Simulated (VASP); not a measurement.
# BaH2 (Pnma) in VASP: a series of runs

Runs on BaH2. Level: PBEsol. Tasks: single point.

All numbers are computed with VASP 6.6.1; they aren't measurements. Logs are shortened: lines on timing, memory, paths and dates and some standing lists are left out, and cuts for length are marked.

### 1 The cell of the first run

Symmetry: Pnma, No. 62, orthorhombic system. The conventional cell has a = 6.843 Å, b = 4.178 Å, c = 7.891 Å, α = 90.00°, β = 90.00°, γ = 90.00°. Ba (site symmetry m) has 9 H at 2.61 to 3.02 Å within 3.4 Å. Within 3.7 Å of H (site symmetry m) lie 5 Ba at 2.81 to 3.02 Å and 10 H at 3.10 to 3.59 Å. Within 3.4 Å of H (site symmetry m) lie 4 Ba at 2.61 to 2.65 Å and 8 H at 3.10 to 3.29 Å.

### 2 Single point, PBEsol

The input, INCAR:

```
SYSTEM = BaH2
PREC = Accurate ; ENCUT = 500
EDIFF = 1E-6 ; ISMEAR = 0
SIGMA = 0.1 ; LREAL = .False.
LASPH = .True. ; NELM = 120
ALGO = Normal ; ISIF = 2
LWAVE = .False. ; LCHARG = .True.
GGA = PS ; LELF = .True.
LVHAR = .True. ; NBANDS = 36
GGA_COMPAT = .False.
```

The input, KPOINTS:

```
Automatic mesh
0
Gamma
  4 4 2
  0 0 0
```

The input, POSCAR:

```
BaH2
1.0
    6.8427980200      0.0000000000      0.0000000000
    0.0000000000      4.1782928000      0.0000000000
    0.0000000000      0.0000000000      7.8907574300
Ba H
4 8
Direct
    0.7605195900      0.2500000000      0.3871137100
    0.2394804100      0.7500000000      0.6128862900
    0.2605195900      0.2500000000      0.1128862900
    0.7394804100      0.7500000000      0.8871137100
    0.5281610900      0.2500000000      0.6808227800
    0.4718389100      0.7500000000      0.3191772200
    0.0281610900      0.2500000000      0.8191772200
    0.9718389100      0.7500000000      0.1808227800
    0.3549160500      0.7500000000      0.9284304700
    0.6450839500      0.2500000000      0.0715695300
    0.8549160500      0.7500000000      0.5715695300
    0.1450839500      0.2500000000      0.4284304700
```

Potentials or basis: VASP PAW PBE potentials, release 64 (Ba_sv, H).

Started as:

```bash
> cat potpaw_PBE.64/Ba_sv/POTCAR potpaw_PBE.64/H/POTCAR > POTCAR
> mpirun -np 1 vasp_std > vasp.out
```

OUTCAR:

```text
SYSTEM = BaH2
   PREC = Accurate
   ENCUT = 500
   EDIFF = 1E-6
   ISMEAR = 0
   LREAL = .False.
   LASPH = .True.
   NELM = 120
   ISIF = 2
   GGA = PS

 ion  position               nearest neighbor table
   1  0.761  0.250  0.387-  10 2.61  11 2.63  11 2.63  12 2.65   5 2.81   3 4.05   3 4.05   2 4.28
                             2 4.28   4 4.47   4 4.47   4 4.47   4 4.47   2 4.50   2 4.50
   2  0.239  0.750  0.613-   9 2.61  12 2.63  12 2.63  11 2.65   6 2.81   4 4.05   4 4.05   1 4.28
                             1 4.28   3 4.47   3 4.47   3 4.47   3 4.47   1 4.50   1 4.50
   3  0.261  0.250  0.113-  12 2.61   9 2.63   9 2.63  10 2.65   7 2.81   1 4.05   1 4.05   4 4.28
                             4 4.28   2 4.47   2 4.47   2 4.47   2 4.47   4 4.50   4 4.50
   4  0.739  0.750  0.887-  11 2.61  10 2.63  10 2.63   9 2.65   8 2.81   2 4.05   2 4.05   3 4.28
                             3 4.28   1 4.47   1 4.47   1 4.47   1 4.47   3 4.50   3 4.50
   5  0.528  0.250  0.681-   1 2.81
   6  0.472  0.750  0.319-   2 2.81
   7  0.028  0.250  0.819-   3 2.81
   8  0.972  0.750  0.181-   4 2.81
   9  0.355  0.750  0.928-   2 2.61   3 2.63   3 2.63   4 2.65
  10  0.645  0.250  0.072-   1 2.61   4 2.63   4 2.63   3 2.65
  11  0.855  0.750  0.572-   4 2.61   1 2.63   1 2.63   2 2.65
  12  0.145  0.250  0.428-   3 2.61   2 2.63   2 2.63   1 2.65

  LATTYP: Found a simple orthorhombic cell.
 ALAT       =     4.1782928000
 B/A-ratio  =     1.6377018911
 C/A-ratio  =     1.8885123202

  Lattice vectors:

 A1 = (   0.0000000000,  -4.1782928000,   0.0000000000)
 A2 = (   6.8427980200,   0.0000000000,   0.0000000000)
 A3 = (   0.0000000000,   0.0000000000,   7.8907574300)

Analysis of symmetry for initial positions (statically):
=====================================================================
 Subroutine PRICEL returns:
 Original cell was already a primitive cell.

 Routine SETGRP: Setting up the symmetry group for a
 simple orthorhombic supercell.

 Subroutine GETGRP returns: Found  8 space group operations
 (whereof  2 operations were pure point group operations)
 out of a pool of  8 trial point group operations.

The static configuration has the point symmetry S_2 .
 The point group associated with its full space group is D_2h.

Analysis of symmetry for dynamics (positions and initial velocities):
=====================================================================
 Subroutine PRICEL returns:
 Original cell was already a primitive cell.

 Routine SETGRP: Setting up the symmetry group for a
 simple orthorhombic supercell.

 Subroutine GETGRP returns: Found  8 space group operations
 (whereof  2 operations were pure point group operations)
 out of a pool of  8 trial point group operations.

The dynamic configuration has the point symmetry S_2 .
 The point group associated with its full space group is D_2h.

 Subroutine INISYM returns: Found  8 space group operations
 (whereof  2 operations are pure point group operations),
 and found     1 'primitive' translations

----------------------------------------------------------------------------------------

                                     Primitive cell

  volume of cell :     225.6063

  direct lattice vectors                    reciprocal lattice vectors
     6.842798020  0.000000000  0.000000000     0.146139050  0.000000000  0.000000000
     0.000000000  4.178292800  0.000000000     0.000000000  0.239332198  0.000000000
     0.000000000  0.000000000  7.890757430     0.000000000  0.000000000  0.126730546

  length of vectors
     6.842798020  4.178292800  7.890757430     0.146139050  0.239332198  0.126730546

  position of ions in fractional coordinates (direct lattice)
     0.760519590  0.250000000  0.387113710
     0.239480410  0.750000000  0.612886290
     0.260519590  0.250000000  0.112886290
     0.739480410  0.750000000  0.887113710
     0.528161090  0.250000000  0.680822780
     0.471838910  0.750000000  0.319177220
     0.028161090  0.250000000  0.819177220
     0.971838910  0.750000000  0.180822780
     0.354916050  0.750000000  0.928430470
     0.645083950  0.250000000  0.071569530
     0.854916050  0.750000000  0.571569530
     0.145083950  0.250000000  0.428430470

  ion indices of the primitive-cell ions
   primitive index   ion index
                 1           1
                 2           2
                 3           3
                 4           4
                 5           5
                 6           6
                 7           7
                 8           8
                 9           9
                10          10
                11          11
                12          12

----------------------------------------------------------------------------------------

 KPOINTS: Automatic mesh

Automatic generation of k-mesh.
 Grid dimensions read from file:
 generate k-points for:    4    4    2

 Generating k-lattice:

  Cartesian coordinates                     Fractional coordinates (reciprocal lattice)
     0.036534762  0.000000000  0.000000000     0.250000000  0.000000000  0.000000000
     0.000000000  0.059833050  0.000000000     0.000000000  0.250000000  0.000000000
     0.000000000  0.000000000  0.063365273     0.000000000  0.000000000  0.500000000

  Length of vectors
     0.036534762  0.059833050  0.063365273

  Shift w.r.t. Gamma in fractional coordinates (k-lattice)
     0.000000000  0.000000000  0.000000000

 Subroutine IBZKPT returns following result:
 ===========================================

 Found     18 irreducible k-points:

 Following reciprocal coordinates:
            Coordinates               Weight
  0.000000  0.000000  0.000000      1.000000
  0.250000  0.000000  0.000000      2.000000
  0.500000  0.000000  0.000000      1.000000
  0.000000  0.250000  0.000000      2.000000
  0.250000  0.250000  0.000000      4.000000
  0.500000  0.250000  0.000000      2.000000
[... 10 lines left out ...]
  0.250000  0.500000  0.500000      2.000000
  0.500000  0.500000  0.500000      1.000000
   k-points           NKPTS =     18   k-points in BZ     NKDIM =     18   number of bands    NBANDS=     36
   number of dos      NEDOS =    301   number of ions     NIONS =     12
   total plane-waves  NPLWV =  90000
   dimension x,y,z NGX =    50 NGY =   30 NGZ =   60
   dimension x,y,z NGXF=   100 NGYF=   60 NGZF=  120
   ions per type =               4   8
   NGX,Y,Z   is equivalent  to a cutoff of  12.15, 11.94, 12.64 a.u.
   NGXF,Y,Z  is equivalent  to a cutoff of  24.30, 23.87, 25.28 a.u.
 SYSTEM =  BaH2
   PREC   = accura    normal or accurate (medium, high low for compatibility)
   ISTART =      0    job   : 0-new  1-cont  2-samecut
   ICHARG =      2    charge: 1-file 2-atom 10-const
   ISPIN  =      1    spin polarized calculation?
   LNONCOLLINEAR =      F non collinear calculations
   LSORBIT =      F    spin-orbit coupling
   LASPH  =      T    aspherical Exc in radial PAW
   ENCUT  =  500.0 eV  36.75 Ry    6.06 a.u.  12.48  7.62 14.39*2*pi/ulx,y,z
   NELM   =    120;   NELMIN=  2; NELMDL= -5     # of ELM steps
   EDIFF  = 0.1E-05   stopping-criterion for ELM
   LREAL  =      F    real-space projection
   EDIFFG = 0.1E-04   stopping-criterion for IOM
   NSW    =      0    number of steps for IOM
   IBRION =     -1    ionic relax: 0-MD 1-quasi-New 2-CG
   NFREE  =      0    steps in history (QN), initial steepest desc. (CG)
   ISIF   =      2    stress and relaxation
   ISYM   =      2    0-nonsym 1-usesym 2-fastsym
   POTIM  = 0.5000    time-step for ionic-motion
   TEBEG  =    0.0;   TEEND  =   0.0 temperature during run
   PSTRESS=    0.0 pullay stress
   NELECT =      48.0000    total number of electrons
   NUPDOWN=      -1.0000    fix difference up-down
   EMIN   =  10.00;   EMAX   =-10.00  energy-range for DOS
   EFERMI =   0.00;   METHOD = LEGACY
   ISMEAR =     0;   SIGMA  =   0.10  broadening in eV -4-tet -1-fermi 0-gaus
   EFERMI_NEDOS =   21; number of points for ismear=-14 and -15
   IALGO  =     38    algorithm
   IMIX   =      4    mixing-type and parameters
     AMIX     =   0.40;   BMIX     =  1.00
     AMIX_MAG =   1.60;   BMIX_MAG =  1.00
  volume/ion in A,a.u.               =      18.80       126.87
  Fermi-wavevector in a.u.,A,eV,Ry     =   0.977323  1.846873 12.995746  0.955160
  Thomas-Fermi vector in A             =   2.108011
   LORBIT       =      0    0 simple, 1 ext, 2 COOP (PROOUT), +10 PAW based schemes
   GGA     = PS    functional components
   LHFCALC =     F    Hartree Fock is set to
   AEXX    =    0.0000 exact exchange contribution
   IVDW    =     0    specifies the selected vdW correction
   LEPSILON=     F    determine dielectric tensor
   LRPA    =     F    only Hartree local field effects (RPA)
 non-spin polarized calculation
 Gauss-broadening in eV      SIGMA  =   0.10
  energy-cutoff  :      500.00
  volume of cell :      225.61
 maximum number of plane-waves:      5767
 NGX is ok and might be reduce to    50

 number of electron      48.0000006 magnetization

 Free energy of the ion-electron system (eV)
  ---------------------------------------------------
  ext. energy  EPLUGINS =         0.00000000
  ---------------------------------------------------
  free energy    TOTEN  =       -41.00005635 eV

  energy without entropy =      -41.00005635  energy(sigma->0) =      -41.00005635

 E-fermi :   0.3085     XC(G=0):  -8.4781

 val. band max:       -0.1999819375   @ k =   0.0000   0.0000   0.0000
 cond. band min:       2.6239781472   @ k =   0.5000   0.2500   0.0000
 fundamental gap:      2.8239600847
 Fermi energy:         0.3084752023

 k-point     1 :       0.0000    0.0000    0.0000
  band No.  band energies     occupation
      1     -26.3133      2.00000
      2     -26.2414      2.00000
      3     -26.2328      2.00000
      4     -26.2240      2.00000
      5     -12.0250      2.00000
      6     -11.8110      2.00000
[... 28 lines left out ...]
     35       5.5990      0.00000
     36       5.6896      0.00000

 k-point     2 :       0.2500    0.0000    0.0000
  band No.  band energies     occupation
      1     -26.3007      2.00000
      2     -26.2405      2.00000
      3     -26.2397      2.00000
      4     -26.2307      2.00000
      5     -11.9399      2.00000
      6     -11.9075      2.00000
[... 28 lines left out ...]
     35       6.0083      0.00000
     36       6.1179      0.00000

 k-point     3 :       0.5000    0.0000    0.0000
  band No.  band energies     occupation
      1     -26.2703      2.00000
      2     -26.2703      2.00000
      3     -26.2357      2.00000
      4     -26.2357      2.00000
      5     -11.9700      2.00000
      6     -11.9700      2.00000
[... 28 lines left out ...]
     35       5.8302      0.00000
     36       5.8302      0.00000
[... 508 lines left out ...]
 k-point    17 :       0.2500    0.5000    0.5000
  band No.  band energies     occupation
      1     -26.2360      2.00000
      2     -26.2360      2.00000
      3     -26.2026      2.00000
      4     -26.2026      2.00000
      5     -11.9506      2.00000
      6     -11.9506      2.00000
[... 28 lines left out ...]
     35       6.7393      0.00000
     36       6.7446      0.00000

 k-point    18 :       0.5000    0.5000    0.5000
  band No.  band energies     occupation
      1     -26.2194      2.00000
      2     -26.2194      2.00000
      3     -26.2194      2.00000
      4     -26.2194      2.00000
      5     -11.9145      2.00000
      6     -11.9145      2.00000
[... 28 lines left out ...]
     35       5.8185      0.00000
     36       5.8185      0.00000

------------------------ aborting loop because EDIFF is reached ----------------------------------------

  FORCE on cell =-STRESS in cart. coord.  units (eV):
  Direction    XX          YY          ZZ          XY          YZ          ZX
  --------------------------------------------------------------------------------------
  -------------------------------------------------------------------------------------
  Total       -2.1824534     -2.3134790     -2.2572217     -0.0000000      0.0000000      0.0000000
  in kB      -15.4990213    -16.4295194    -16.0299996     -0.0000000      0.0000000      0.0000000
  external PRESSURE =     -15.9861801 kB  Pullay stress =       0.0000000 kB

 VOLUME and BASIS-vectors are now :
 -----------------------------------------------------------------------------
  energy-cutoff  :      500.00
  volume of cell :      225.61
      direct lattice vectors                 reciprocal lattice vectors
     6.842798020  0.000000000  0.000000000     0.146139050  0.000000000  0.000000000
     0.000000000  4.178292800  0.000000000     0.000000000  0.239332198  0.000000000
     0.000000000  0.000000000  7.890757430     0.000000000  0.000000000  0.126730546

 POSITION                                       TOTAL-FORCE (eV/Angst)
 -----------------------------------------------------------------------------------
      5.20408      1.04457      3.05462         0.025725     -0.000000      0.016902
      1.63872      3.13372      4.83614        -0.025725     -0.000000     -0.016902
      1.78268      1.04457      0.89076         0.025725      0.000000     -0.016902
      5.06012      3.13372      7.00000        -0.025725     -0.000000      0.016902
      3.61410      1.04457      5.37221         0.004221     -0.000000     -0.000642
      3.22870      3.13372      2.51855        -0.004221     -0.000000      0.000642
      0.19270      1.04457      6.46393         0.004221     -0.000000      0.000642
      6.65010      3.13372      1.42683        -0.004221     -0.000000     -0.000642
      2.42862      3.13372      7.32602         0.007803     -0.000000      0.009489
      4.41418      1.04457      0.56474        -0.007803     -0.000000     -0.009489
      5.85002      3.13372      4.51012         0.007803     -0.000000     -0.009489
      0.99278      1.04457      3.38064        -0.007803     -0.000000      0.009489
 -----------------------------------------------------------------------------------
    total drift:                                0.000000      0.000000      0.000000

  FREE ENERGIE OF THE ION-ELECTRON SYSTEM (eV)
  ---------------------------------------------------
  free  energy   TOTEN  =       -41.0000563490 eV

  energy  without entropy=      -41.0000563490  energy(sigma->0) =      -41.00005635
```

It took 3.5 min on 1 thread of Intel Xeon (Emerald Rapids), shared host; peak memory 0.34 GiB.

Results:

```
Free energy            : -41.0001 eV
Pressure               : -1.6 GPa
Largest force          : 0.031 eV/Å
Band gap on the k mesh : 2.82 eV (least direct gap 3.30 eV)
```

Forces on the atoms (eV/Å):
```
Ba   0.026  0.000  0.017
Ba  -0.026  0.000 -0.017
Ba   0.026  0.000 -0.017
Ba  -0.026  0.000  0.017
H    0.004  0.000 -0.001
H   -0.004  0.000  0.001
H    0.004  0.000  0.001
H   -0.004  0.000 -0.001
H    0.008  0.000  0.009
H   -0.008  0.000 -0.009
H    0.008  0.000 -0.009
H   -0.008  0.000  0.009
```

Levels at points of the mesh, in eV from the valence-band top:
```csv
k point,band 20,band 21,band 22,band 23,band 24,band 25,band 26,band 27,band 28,band 29
"(0.00, 0.00, 0.00)",-1.03,-0.72,-0.59,-0.25,0.00,3.40,3.76,3.96,4.28,4.49
"(0.50, 0.00, 0.00)",-1.34,-0.56,-0.56,-0.09,-0.09,3.21,3.21,3.72,3.72,4.30
"(0.00, 0.50, 0.00)",-1.14,-0.88,-0.88,-0.85,-0.85,3.22,3.22,3.50,3.50,4.21
"(0.50, 0.50, 0.00)",-1.17,-0.74,-0.74,-0.74,-0.74,3.05,3.05,3.05,3.05,4.44
"(0.00, 0.00, 0.50)",-1.02,-0.50,-0.50,-0.29,-0.29,3.22,3.22,3.60,3.60,4.74
"(0.50, 0.00, 0.50)",-1.54,-0.64,-0.64,-0.32,-0.32,3.22,3.22,3.31,3.31,4.84
"(0.00, 0.50, 0.50)",-1.25,-1.14,-1.14,-0.53,-0.53,3.41,3.41,4.16,4.16,4.27
"(0.50, 0.50, 0.50)",-1.38,-0.63,-0.63,-0.63,-0.63,3.32,3.32,3.32,3.32,4.71
```

Caveat: the PAW data sets were made with another functional, which shifts forces and pressure a little; spin-orbit coupling is left out, which moves the levels of the heavy elements. A k mesh can miss the band edges.

### 3 Single point, PBEsol

This run uses another cell than the first one, of 17.55 Å³/atom.

The input, INCAR:

```
SYSTEM = BaH2
  PREC = Accurate
  ENCUT = 500
  EDIFF = 1E-6
  ISMEAR = 0
  SIGMA = 0.02
  LREAL = .FALSE.
  LASPH = .TRUE.
  NELM = 120
  ALGO = Normal
  ISIF = 2
  LWAVE = .FALSE.
  LCHARG = .FALSE.
  GGA = PS
  NBANDS = 36
  GGA_COMPAT = .FALSE.
```

The input, KPOINTS:

```
Automatic mesh
0
G
  4 6 4
  0 0 0
```

The input, POSCAR:

```
BaH2
1.0
    6.6433496484      0.0000000000      0.0000000000
    0.0000000000      4.1117784319      0.0000000000
    0.0000000000      0.0000000000      7.7080825689
Ba H
4 8
Direct
    0.7605519292      0.2500000000      0.3887294555
    0.2394480708      0.7500000000      0.6112705445
    0.2605519292      0.2500000000      0.1112705445
    0.7394480708      0.7500000000      0.8887294555
    0.5270341214      0.2500000000      0.6875274219
    0.4729658786      0.7500000000      0.3124725781
    0.0270341214      0.2500000000      0.8124725781
    0.9729658786      0.7500000000      0.1875274219
    0.3515696267      0.7500000000      0.9280418450
    0.6484303733      0.2500000000      0.0719581550
    0.8515696267      0.7500000000      0.5719581550
    0.1484303733      0.2500000000      0.4280418450
```

Potentials or basis: VASP PAW PBE potentials, release 64 (Ba_sv, H).

Started as:

```bash
> cat potpaw_PBE.64/Ba_sv/POTCAR potpaw_PBE.64/H/POTCAR > POTCAR
> mpirun -np 1 vasp_std > vasp.out
```

It took 5.4 min on 1 thread of Intel Xeon (Emerald Rapids), shared host; peak memory 0.39 GiB.

It converged, with:

```yaml
Free_energy: -41.0481 eV
Pressure: 0.5 GPa
Largest_force: 0.019 eV/Å
Band_gap_on_the_k_mesh: 2.52 eV (least direct gap 3.17 eV)
```

Forces on the atoms (eV/Å):
```
Ba  -0.018  0.000 -0.004
Ba   0.018  0.000  0.004
Ba  -0.018  0.000  0.004
Ba   0.018  0.000 -0.004
H    0.003  0.000 -0.002
H   -0.003  0.000  0.002
H    0.003  0.000  0.002
H   -0.003  0.000 -0.002
H   -0.001  0.000  0.000
H    0.001  0.000  0.000
H   -0.001  0.000  0.000
H    0.001  0.000  0.000
```

Levels at points of the mesh, in eV from the valence-band top:
```tsv
k point	band 21	band 22	band 23	band 24	band 25	band 26	band 27	band 28
(0.00, 0.00, 0.00)	-0.92	-0.69	-0.26	-0.02	3.31	3.80	3.91	4.13
(0.50, 0.00, 0.00)	-0.73	-0.73	-0.09	-0.09	3.10	3.10	3.64	3.64
(0.00, 0.50, 0.00)	-1.05	-1.05	-1.01	-1.01	3.14	3.14	3.46	3.46
(0.50, 0.50, 0.00)	-0.86	-0.86	-0.86	-0.86	2.93	2.93	2.93	2.93
(0.00, 0.00, 0.50)	-0.64	-0.64	-0.39	-0.39	3.14	3.14	3.57	3.57
(0.50, 0.00, 0.50)	-0.86	-0.86	-0.45	-0.45	3.13	3.13	3.21	3.21
(0.00, 0.50, 0.50)	-1.39	-1.39	-0.58	-0.58	3.33	3.33	4.16	4.16
(0.50, 0.50, 0.50)	-0.72	-0.72	-0.72	-0.72	3.24	3.24	3.24	3.24
```

Caveat: the PAW data sets were made with another functional, which shifts forces and pressure a little; spin-orbit coupling is left out, which moves the levels of the heavy elements. A k mesh can miss the band edges.
